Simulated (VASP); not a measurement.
# NiO2 (P-3m1) in VASP: further runs

NiO2 is run at these levels: PBEsol; tasks: single point.

Everything below comes from runs of VASP 6.6.1. Logs are shortened: lines on timing, memory, paths and dates and some standing lists are left out, and cuts for length are marked.

## (1) The cell of the first run

The structure is trigonal, space group P-3m1 (No. 164). The conventional cell has a = 2.940 Å, b = 2.940 Å, c = 4.378 Å, α = 90.00°, β = 90.00°, γ = 120.00°. Within 2.5 Å of Ni (site symmetry -3m) lie 6 O at 1.89 Å. O (site symmetry 3m) has 3 Ni at 1.89 Å and 3 O at 2.38 Å within 2.5 Å.

## (2) Single point, PBEsol

File INCAR:

```
SYSTEM = NiO2
ALGO = Normal
EDIFF = 1E-6
ENCUT = 700
GGA = PS
GGA_COMPAT = .FALSE.
ISIF = 2
ISMEAR = 0
LASPH = .TRUE.
LCHARG = .TRUE.
LELF = .TRUE.
LREAL = .FALSE.
LVHAR = .TRUE.
LWAVE = .FALSE.
NBANDS = 22
NELM = 120
PREC = Accurate
SIGMA = 0.05
```

File KPOINTS:

```
k-points
0
G
  12 12 6
  0 0 0
```

File POSCAR:

```
NiO2
1.0
    2.9395324848      0.0000000000      0.0000000000
   -1.4697662424      2.5457098070      0.0000000000
    0.0000000000      0.0000000000      4.3779330019
Ni O
1 2
Direct
    0.0000000000      0.0000000000      0.5000000000
    0.6666666667      0.3333333333      0.6912080179
    0.3333333333      0.6666666667      0.3087919821
```

Potentials or basis: VASP PAW PBE potentials, release 64 (Ni_sv_GW, O).

Command:

```
$ cat potpaw_PBE.64/Ni_sv_GW/POTCAR potpaw_PBE.64/O/POTCAR > POTCAR
$ mpirun -np 1 vasp_std > vasp.out
```

OUTCAR:

```text
SYSTEM = NiO2
   EDIFF = 1E-6
   ENCUT = 700
   GGA = PS
   ISIF = 2
   ISMEAR = 0
   LASPH = .TRUE.
   LREAL = .FALSE.
   NELM = 120
   PREC = Accurate

 ion  position               nearest neighbor table
   1  0.000  0.000  0.500-   2 1.89   3 1.89   3 1.89   2 1.89   2 1.89   3 1.89
   2  0.667  0.333  0.691-   1 1.89   1 1.89   1 1.89
   3  0.333  0.667  0.309-   1 1.89   1 1.89   1 1.89

  LATTYP: Found a hexagonal cell.
 ALAT       =     2.9395324848
 C/A-ratio  =     1.4893296892

  Lattice vectors:

 A1 = (   2.9395324848,   0.0000000000,   0.0000000000)
 A2 = (  -1.4697662424,   2.5457098070,   0.0000000000)
 A3 = (   0.0000000000,   0.0000000000,   4.3779330019)

Analysis of symmetry for initial positions (statically):
=====================================================================
 Subroutine PRICEL returns:
 Original cell was already a primitive cell.

 Routine SETGRP: Setting up the symmetry group for a
 hexagonal supercell.

 Subroutine GETGRP returns: Found 12 space group operations
 (whereof 12 operations were pure point group operations)
 out of a pool of 24 trial point group operations.

The static configuration has the point symmetry D_3d.

Analysis of symmetry for dynamics (positions and initial velocities):
=====================================================================
 Subroutine PRICEL returns:
 Original cell was already a primitive cell.

 Routine SETGRP: Setting up the symmetry group for a
 hexagonal supercell.

 Subroutine GETGRP returns: Found 12 space group operations
 (whereof 12 operations were pure point group operations)
 out of a pool of 24 trial point group operations.

The dynamic configuration has the point symmetry D_3d.

 Subroutine INISYM returns: Found 12 space group operations
 (whereof 12 operations are pure point group operations),
 and found     1 'primitive' translations

----------------------------------------------------------------------------------------

                                     Primitive cell

  volume of cell :      32.7609

  direct lattice vectors                    reciprocal lattice vectors
     2.939532485  0.000000000  0.000000000     0.340190151  0.196408875  0.000000000
    -1.469766242  2.545709807  0.000000000     0.000000000  0.392817751  0.000000000
     0.000000000  0.000000000  4.377933002     0.000000000  0.000000000  0.228418297

  length of vectors
[... 81 lines left out ...]
   LASPH  =      T    aspherical Exc in radial PAW
   ENCUT  =  700.0 eV  51.45 Ry    7.17 a.u.   6.34  6.34  9.44*2*pi/ulx,y,z
   NELM   =    120;   NELMIN=  2; NELMDL= -5     # of ELM steps
   EDIFF  = 0.1E-05   stopping-criterion for ELM
   LREAL  =      F    real-space projection
   EDIFFG = 0.1E-04   stopping-criterion for IOM
   NSW    =      0    number of steps for IOM
   IBRION =     -1    ionic relax: 0-MD 1-quasi-New 2-CG
   NFREE  =      0    steps in history (QN), initial steepest desc. (CG)
   ISIF   =      2    stress and relaxation
   ISYM   =      2    0-nonsym 1-usesym 2-fastsym
   POTIM  = 0.5000    time-step for ionic-motion
   TEBEG  =    0.0;   TEEND  =   0.0 temperature during run
   PSTRESS=    0.0 pullay stress
   NELECT =      30.0000    total number of electrons
   NUPDOWN=      -1.0000    fix difference up-down
   EMIN   =  10.00;   EMAX   =-10.00  energy-range for DOS
   EFERMI =   0.00;   METHOD = LEGACY
   ISMEAR =     0;   SIGMA  =   0.05  broadening in eV -4-tet -1-fermi 0-gaus
   EFERMI_NEDOS =   21; number of points for ismear=-14 and -15
   IALGO  =     38    algorithm
   IMIX   =      4    mixing-type and parameters
     AMIX     =   0.40;   BMIX     =  1.00
     AMIX_MAG =   1.60;   BMIX_MAG =  1.00
  volume/ion in A,a.u.               =      10.92        73.69
  Fermi-wavevector in a.u.,A,eV,Ry     =   1.589754  3.004199 34.386230  2.527317
  Thomas-Fermi vector in A             =   2.688554
   LORBIT       =      0    0 simple, 1 ext, 2 COOP (PROOUT), +10 PAW based schemes
   GGA     = PS    functional components
   LHFCALC =     F    Hartree Fock is set to
   AEXX    =    0.0000 exact exchange contribution
   IVDW    =     0    specifies the selected vdW correction
   LEPSILON=     F    determine dielectric tensor
   LRPA    =     F    only Hartree local field effects (RPA)
 non-spin polarized calculation
 Gauss-broadening in eV      SIGMA  =   0.05
  energy-cutoff  :      700.00
  volume of cell :       32.76
 maximum number of plane-waves:      1404
 NGX is ok and might be reduce to    28

 number of electron      29.9999985 magnetization

 Free energy of the ion-electron system (eV)
  ---------------------------------------------------
  ext. energy  EPLUGINS =         0.00000000
  ---------------------------------------------------
  free energy    TOTEN  =       -19.57067239 eV

  energy without entropy =      -19.57067239  energy(sigma->0) =      -19.57067239

 E-fermi :   2.2959     XC(G=0): -11.0039

 val. band max:        1.9304942243   @ k =   0.0833   0.0000   0.5000
 cond. band min:       2.5520784541   @ k =   0.3333   0.0000   0.3333
 fundamental gap:      0.6215842298
 Fermi energy:         2.2959320810

 k-point     1 :       0.0000    0.0000    0.0000
  band No.  band energies     occupation
      1    -101.9759      2.00000
      2     -62.6386      2.00000
      3     -62.6386      2.00000
      4     -62.1127      2.00000
      5     -17.6933      2.00000
      6     -14.7730      2.00000
[... 589 lines left out ...]
     21      18.3185      0.00000
     22      20.6420      0.00000

 [... further k-points ...]

------------------------ aborting loop because EDIFF is reached ----------------------------------------

  FORCE on cell =-STRESS in cart. coord.  units (eV):
  Direction    XX          YY          ZZ          XY          YZ          ZX
  --------------------------------------------------------------------------------------
  -------------------------------------------------------------------------------------
  Total       -3.2980171     -3.2980171      0.6042817      0.0000000     -0.0000000      0.0000000
  in kB     -161.2899135   -161.2899135     29.5524672      0.0000000     -0.0000000      0.0000000
  external PRESSURE =     -97.6757866 kB  Pullay stress =       0.0000000 kB

 VOLUME and BASIS-vectors are now :
 -----------------------------------------------------------------------------
  energy-cutoff  :      700.00
  volume of cell :       32.76
      direct lattice vectors                 reciprocal lattice vectors
     2.939532485  0.000000000  0.000000000     0.340190151  0.196408875  0.000000000
    -1.469766242  2.545709807  0.000000000     0.000000000  0.392817751  0.000000000
     0.000000000  0.000000000  4.377933002     0.000000000  0.000000000  0.228418297

 POSITION                                       TOTAL-FORCE (eV/Angst)
 -----------------------------------------------------------------------------------
      0.00000      0.00000      2.18897        -0.000000      0.000000      0.000000
      1.46977      0.84857      3.02606         0.000000     -0.000000      0.439284
     -0.00000      1.69714      1.35187        -0.000000      0.000000     -0.439284
 -----------------------------------------------------------------------------------
    total drift:                               -0.000000      0.000000      0.000000

  FREE ENERGIE OF THE ION-ELECTRON SYSTEM (eV)
  ---------------------------------------------------
  free  energy   TOTEN  =       -19.5706723856 eV

  energy  without entropy=      -19.5706723856  energy(sigma->0) =      -19.57067239
```

Run time: 2.6 min. Hardware: 1 thread of Intel Xeon Platinum 8259CL at 2.50GHz (Skylake/Cascade Lake), shared host; peak memory 0.28 GiB.

What came out:

```
Free energy            : -19.5707 eV
Pressure               : -9.8 GPa
Largest force          : 0.439 eV/Å
Band gap on the k mesh : 0.62 eV (least direct gap 0.99 eV)
```

Forces on the atoms (eV/Å):
```
Ni   0.000  0.000  0.000
O    0.000  0.000  0.439
O    0.000  0.000 -0.439
```

Stress tensor (GPa, compression positive):
```
-16.13   0.00   0.00
  0.00 -16.13   0.00
  0.00   0.00   2.96
```

Caveat: the stress differs along the axes, from -16 to 3 GPa; the PAW data sets were made with another functional, which shifts forces and pressure a little; the run has no spin polarisation.

## (3) Single point, PBEsol

This run uses another cell than the first one, of the same volume but with other edges.

File INCAR:

```
SYSTEM = NiO2
ALGO = Normal ; EDIFF = 1E-6
ENCUT = 700 ; GGA = PS
GGA_COMPAT = .False. ; ISIF = 2
ISMEAR = 0 ; LASPH = .True.
LCHARG = .False. ; LREAL = .False.
LWAVE = .False. ; NBANDS = 22
NELM = 120 ; PREC = Accurate
SIGMA = 0.05
```

File KPOINTS:

```
k-points
0
Gamma
  12 12 6
  0 0 0
```

File POSCAR:

```
NiO2
1.0
    2.8226746840      0.0000000000      0.0000000000
   -1.4113373420      2.4445079829      0.0000000000
    0.0000000000      0.0000000000      4.7479264486
Ni O
1 2
Direct
    0.0000000000      0.0000000000      0.5000000000
    0.6666666667      0.3333333333      0.6912080179
    0.3333333333      0.6666666667      0.3087919821
```

Potentials or basis: VASP PAW PBE potentials, release 64 (Ni_sv_GW, O).

Command:

```
$ cat potpaw_PBE.64/Ni_sv_GW/POTCAR potpaw_PBE.64/O/POTCAR > POTCAR
$ mpirun -np 1 vasp_std > vasp.out
```

Wall time 87 s (1 thread of Intel Xeon Platinum 8259CL at 2.50GHz (Skylake/Cascade Lake), shared host); peak memory 0.26 GiB.

Results (log left out):

* Free energy: -19.7736 eV
* Pressure: -2.3 GPa
* Largest force: 0.174 eV/Å
* Band gap on the k mesh: 0.96 eV (least direct gap 1.23 eV)

Forces in eV/Å, atoms in the order of the input:
```
Ni   0.000  0.000  0.000
O    0.000  0.000  0.174
O    0.000  0.000 -0.174
```

Stress tensor (GPa, compression positive):
```
-3.94  0.00  0.00
 0.00 -3.94  0.00
 0.00  0.00  0.98
```

Levels at points of the mesh, in eV from the valence-band top:
```tsv
k point	band 13	band 14	band 15	band 16	band 17	band 18
(0.00, 0.00, 0.00)	-1.22	-0.94	-0.28	2.24	2.24	7.39
(0.50, 0.00, 0.00)	-1.81	-1.68	-1.05	1.50	2.17	12.32
(0.00, 0.00, 0.50)	-1.24	-1.24	-0.05	2.26	2.26	9.39
(0.50, 0.00, 0.50)	-1.69	-1.60	-1.11	1.50	2.12	11.56
```

Caveat: the PAW data sets were made with another functional, which shifts forces and pressure a little; the run has no spin polarisation. A k mesh can miss the band edges.

## (4) Single point, PBEsol

This run uses another cell than the first one, of the same volume but with other edges.

File INCAR:

```
SYSTEM = NiO2
ALGO = Normal
EDIFF = 1E-6
ENCUT = 700
GGA = PS
GGA_COMPAT = .False.
ISIF = 2
ISMEAR = 0
LASPH = .True.
LCHARG = .False.
LREAL = .False.
LWAVE = .False.
NBANDS = 22
NELM = 120
PREC = Accurate
SIGMA = 0.05
```

KPOINTS is that of step 3.

File POSCAR:

```
NiO2
1.0
    2.7396061943      0.0000000000      0.0000000000
   -1.3698030971      2.3725685606      0.0000000000
    0.0000000000      0.0000000000      5.0402184517
Ni O
1 2
Direct
    0.0000000000      0.0000000000      0.5000000000
    0.6666666667      0.3333333333      0.6912080179
    0.3333333333      0.6666666667      0.3087919821
```

Command:

```
$ cat potpaw_PBE.64/Ni_sv_GW/POTCAR potpaw_PBE.64/O/POTCAR > POTCAR
$ mpirun -np 1 vasp_std > vasp.out
```

Wall time 2.9 min (1 thread of AMD EPYC 7R43 (Zen 3), shared host); peak memory 0.23 GiB.

The run converged. Its results:

* Free energy: -19.7590 eV
* Pressure: 2.7 GPa
* Largest force: 0.144 eV/Å
* Band gap on the k mesh: 1.13 eV (least direct gap 1.33 eV)

Forces in eV/Å, atoms in the order of the input:
```
Ni   0.000  0.000  0.000
O    0.000  0.000 -0.144
O    0.000  0.000  0.144
```

Stress tensor (GPa, compression positive):
```
 5.16  0.00  0.00
 0.00  5.16  0.00
 0.00  0.00 -2.35
```

Levels at points of the mesh, in eV from the valence-band top:
```tsv
k point	band 13	band 14	band 15	band 16	band 17	band 18
(0.00, 0.00, 0.00)	-1.01	-1.01	-0.36	2.39	2.39	7.71
(0.50, 0.00, 0.00)	-1.66	-1.66	-0.94	1.81	2.29	12.47
(0.00, 0.00, 0.50)	-1.02	-1.02	-0.13	2.40	2.40	9.67
(0.50, 0.00, 0.50)	-1.69	-1.66	-0.98	1.81	2.25	11.90
```

Caveat: the stress differs along the axes, from -2 to 5 GPa; the PAW data sets were made with another functional, which shifts forces and pressure a little; the run has no spin polarisation. A k mesh can miss the band edges.

## (5) Overview

| cell | gap on the mesh (eV) | pressure (GPa) | largest force (eV/Å) |
| --- | --- | --- | --- |
| a = 2.940, b = 2.940, c = 4.378 Å, angles 90.0, 90.0, 120.0°, 3 atoms | 0.62 | -9.8 | 0.44 |
| a = 2.823, b = 2.823, c = 4.748 Å, angles 90.0, 90.0, 120.0°, 3 atoms | 0.96 | -2.3 | 0.17 |
| a = 2.740, b = 2.740, c = 5.040 Å, angles 90.0, 90.0, 120.0°, 3 atoms | 1.13 | 2.7 | 0.14 |

Alike in all rows: task single point; level PBEsol; potentials or basis VASP PAW PBE potentials, release 64 (Ni_sv_GW, O); no spin polarisation; k mesh 12 × 12 × 6; cutoff (eV) 700; smearing gaussian 0.05 eV.

Caveats: the PAW data sets were made with another functional, which shifts forces and pressure a little; the run has no spin polarisation; the stress differs along the axes, from -16 to 3 GPa (at least some runs); the stress differs along the axes, from -2 to 5 GPa (at least some runs).

Total energies depend on the potentials used, so only differences within one code and one set of settings carry meaning.
